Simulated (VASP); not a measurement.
# Ge (Fd-3m) in VASP: further runs, part 2 of 2

VASP 6.6.1. The steps go on from the part before.

## Step 3: Single point, PBE (volume scaled by 0.97)

The input, INCAR:

```
SYSTEM = Ge
ALGO     = Normal         ! electronic algorithm
EDIFF    = 1E-7           ! SCF threshold, eV
ENCUT    = 520            ! plane-wave cutoff, eV
GGA      = PE             ! functional
ISIF     = 2              ! what is computed and relaxed
ISMEAR   = -1             ! smearing method
LASPH    = .TRUE.         ! aspherical terms in the spheres
LCHARG   = .FALSE.        ! write CHGCAR
LREAL    = .FALSE.        ! projectors in reciprocal space
LWAVE    = .FALSE.        ! write WAVECAR
NBANDS   = 21             ! bands
NELM     = 100            ! most SCF steps
PREC     = Accurate       ! precision mode
SIGMA    = 0.05           ! smearing width, eV
```

The input, KPOINTS:

```
k-points
0
G
  11 11 11
  0 0 0
```

The input, POSCAR:

```
Ge
1.0
    0.0000000000      2.8516016542      2.8516016542
    2.8516016542      0.0000000000      2.8516016542
    2.8516016542      2.8516016542      0.0000000000
Ge
2
Direct
    0.0000000000      0.0000000000      0.0000000000
    0.2500000000      0.2500000000      0.2500000000
```

Potentials or basis: VASP PAW PBE potentials, release 64 (Ge_d).

On the command line:

```console
cat potpaw_PBE.64/Ge_d/POTCAR > POTCAR
mpirun -np 1 vasp_std > vasp.out
```

OUTCAR:

```text
SYSTEM = Ge
   EDIFF = 1E-7
   ENCUT = 520
   GGA = PE
   ISIF = 2
   ISMEAR = -1
   LASPH = .TRUE.
   LREAL = .FALSE.
   NELM = 100
   PREC = Accurate

 ion  position               nearest neighbor table
   1  0.000  0.000  0.000-   2 2.47   2 2.47   2 2.47   2 2.47
   2  0.250  0.250  0.250-   1 2.47   1 2.47   1 2.47   1 2.47

  LATTYP: Found a face centered cubic cell.
 ALAT       =     5.7032033084

  Lattice vectors:

 A1 = (   0.0000000000,   2.8516016542,   2.8516016542)
 A2 = (   2.8516016542,   0.0000000000,   2.8516016542)
 A3 = (   2.8516016542,   2.8516016542,   0.0000000000)

[... 189 lines left out ...]
      5     -19.9867      2.00000
      6     -19.7888      2.00000
[... 565 lines left out ...]
     20      14.2858      0.00000
     21      14.4579      0.00000

 [... further k-points ...]
[... 5 lines left out ...]
  --------------------------------------------------------------------------------------
  -------------------------------------------------------------------------------------
  Total        0.5311394      0.5311394      0.5311394      0.0000000      0.0000000     -0.0000000
  in kB       18.3494283     18.3494283     18.3494283      0.0000000      0.0000000     -0.0000000
  external PRESSURE =      18.3494283 kB  Pullay stress =       0.0000000 kB

 VOLUME and BASIS-vectors are now :
 -----------------------------------------------------------------------------
  energy-cutoff  :      520.00
  volume of cell :       46.38
      direct lattice vectors                 reciprocal lattice vectors
     0.000000000  2.851601654  2.851601654    -0.175340058  0.175340058  0.175340058
     2.851601654  0.000000000  2.851601654     0.175340058 -0.175340058  0.175340058
     2.851601654  2.851601654  0.000000000     0.175340058  0.175340058 -0.175340058

 POSITION                                       TOTAL-FORCE (eV/Angst)
 -----------------------------------------------------------------------------------
      0.00000      0.00000      0.00000        -0.000000     -0.000000     -0.000000
      1.42580      1.42580      1.42580         0.000000      0.000000      0.000000
 -----------------------------------------------------------------------------------
    total drift:                                0.000000     -0.000000      0.000000

  FREE ENERGIE OF THE ION-ELECTRON SYSTEM (eV)
  ---------------------------------------------------
  free  energy   TOTEN  =        -9.0271488174 eV

  energy  without entropy=       -9.0266021979  energy(sigma->0) =       -9.02687551
```

OSZICAR:

```text
N       E                     dE             d eps       ncg     rms          rms(c)
DAV:   1     0.190194571947E+03    0.19019E+03   -0.14587E+04  2594   0.361E+03
DAV:   2     0.187059123563E+02   -0.17149E+03   -0.16642E+03  2352   0.624E+02
DAV:   3    -0.820206208484E+01   -0.26908E+02   -0.26740E+02  2757   0.143E+02
DAV:   4    -0.909239561571E+01   -0.89033E+00   -0.88996E+00  2597   0.305E+01
DAV:   5    -0.910713659795E+01   -0.14741E-01   -0.14741E-01  2747   0.435E+00    0.309E+00
DAV:   6    -0.905360300535E+01    0.53534E-01   -0.20370E-02  2745   0.144E+00    0.184E+00
DAV:   7    -0.902529525999E+01    0.28308E-01   -0.45194E-02  2575   0.195E+00    0.146E-01
DAV:   8    -0.902697497314E+01   -0.16797E-02   -0.59092E-03  2687   0.970E-01    0.419E-02
DAV:   9    -0.902712251625E+01   -0.14754E-03   -0.22500E-04  2683   0.212E-01    0.157E-02
DAV:  10    -0.902714684816E+01   -0.24332E-04   -0.46465E-05  2804   0.729E-02    0.596E-03
DAV:  11    -0.902714881662E+01   -0.19685E-05   -0.67116E-06  2950   0.433E-02    0.169E-03
DAV:  12    -0.902714881741E+01   -0.79217E-09   -0.26967E-07  2425   0.967E-03
   1 F= -.90271488E+01 E0= -.90268755E+01  d E =-.546620E-03
```

stdout:

```text
POSCAR found type information on POSCAR Ge
 POSCAR found :  1 types and       2 ions
 scaLAPACK will be used
 LDA part: xc-table for (Slater+PW92), standard interpolation
 POSCAR, INCAR and KPOINTS ok, starting setup
 FFT: planning ... GRIDC
 FFT: planning ... GRID_SOFT
 FFT: planning ... GRID
 WAVECAR not read
 entering main loop
```

It took 24 s on 1 thread of Intel Xeon 6975P-C (Granite Rapids), shared host; peak memory 0.18 GiB.

Results:

| Quantity | Value |
| --- | --- |
| Free energy | -9.0271 eV |
| Pressure | 1.8 GPa |
| Band gap on the k mesh | zero (filled and empty bands touch) |

Caveat: the cell differs from its parent crystal (volume scaled by 0.97).

## Step 4: Single point, PBE

This run uses another cell than the first one, of 23.91 Å³/atom, 1.063 times its volume.

The input, INCAR:

```
SYSTEM = Ge
PREC     = Accurate       ! precision mode
ENCUT    = 520            ! plane-wave cutoff, eV
EDIFF    = 1E-6           ! SCF threshold, eV
ISMEAR   = -1             ! smearing method
SIGMA    = 0.05           ! smearing width, eV
LREAL    = .FALSE.        ! projectors in reciprocal space
LASPH    = .TRUE.         ! aspherical terms in the spheres
NELM     = 100            ! most SCF steps
ALGO     = Normal         ! electronic algorithm
ISIF     = 2              ! what is computed and relaxed
LWAVE    = .FALSE.        ! write WAVECAR
LCHARG   = .FALSE.        ! write CHGCAR
GGA      = PE             ! functional
NBANDS   = 21             ! bands
```

The input, KPOINTS:

```
Automatic mesh
0
G
  11 11 11
  0 0 0
```

The input, POSCAR:

```
Ge
1.0
    0.0000000000      2.8807016401      2.8807016401
    2.8807016401      0.0000000000      2.8807016401
    2.8807016401      2.8807016401      0.0000000000
Ge
2
Direct
    0.0000000000      0.0000000000      0.0000000000
    0.2500000000      0.2500000000      0.2500000000
```

On the command line:

```console
cat potpaw_PBE.64/Ge_d/POTCAR > POTCAR
mpirun -np 1 vasp_std > vasp.out
```

Wall time 24 s (1 thread of Intel Xeon 6975P-C (Granite Rapids), shared host); peak memory 0.18 GiB.

Results (log left out):

| Property | Result |
| --- | --- |
| Free energy | -9.0355 eV |
| Pressure | -0.1 GPa |
| Band gap on the k mesh | zero (filled and empty bands touch) |

Levels at points of the mesh, in eV from the Fermi level:
```tsv
k point	band 12	band 13	band 14	band 15	band 16	band 17
(0.00, 0.00, 0.00)	-0.43	0.02	0.02	0.02	2.55	2.55
```

## Step 5: Single point, PBE

This run uses another cell than the first one, of 23.91 Å³/atom, 1.063 times its volume.

The input, INCAR:

```
  PREC = Accurate
  ENCUT = 520
  EDIFF = 1E-6
  ISMEAR = -1
  SIGMA = 0.05
  LREAL = F
  LASPH = T
  NELM = 80
  ALGO = Normal
  ISIF = 2
  LWAVE = F
  LCHARG = F
  GGA = PE
  NBANDS = 21
```

The input, KPOINTS:

```
Automatic mesh
0
Gamma
  11 11 11
```

POSCAR is that of step 4.

On the command line:

```console
cat potpaw_PBE.64/Ge_d/POTCAR > POTCAR
mpirun -np 1 vasp_std > vasp.out
```

Run time: 24 s. Hardware: 1 thread of Intel Xeon 6975P-C (Granite Rapids), shared host; peak memory 0.18 GiB.

Results (log left out):

* Free energy: -9.0355 eV
* Pressure: -0.1 GPa
* Band gap on the k mesh: zero (filled and empty bands touch)

Levels at points of the mesh, in eV from the Fermi level:
| k point | band 11 | band 12 | band 13 | band 14 | band 15 | band 16 | band 17 | band 18 |
| --- | --- | --- | --- | --- | --- | --- | --- | --- |
| (0.00, 0.00, 0.00) | -12.35 | -0.43 | 0.02 | 0.02 | 0.02 | 2.55 | 2.55 | 2.55 |

## Step 6: Summary

```tsv
cell	gap on the mesh (eV)	pressure (GPa)
a = 3.991 Å, angles 60.0°, 2 atoms	0.10	4.1
a = 4.033 Å, angles 60.0°, 2 atoms	none	1.8
a = 4.074 Å, angles 60.0°, 2 atoms	none	-0.1
```

Alike in all rows: task single point; level PBE; potentials or basis VASP PAW PBE potentials, release 64 (Ge_d); no spin polarisation; k mesh 11 × 11 × 11; cutoff (eV) 520; smearing fermi-dirac 0.05 eV.

Absolute energies hang on the potentials; compare differences alone.
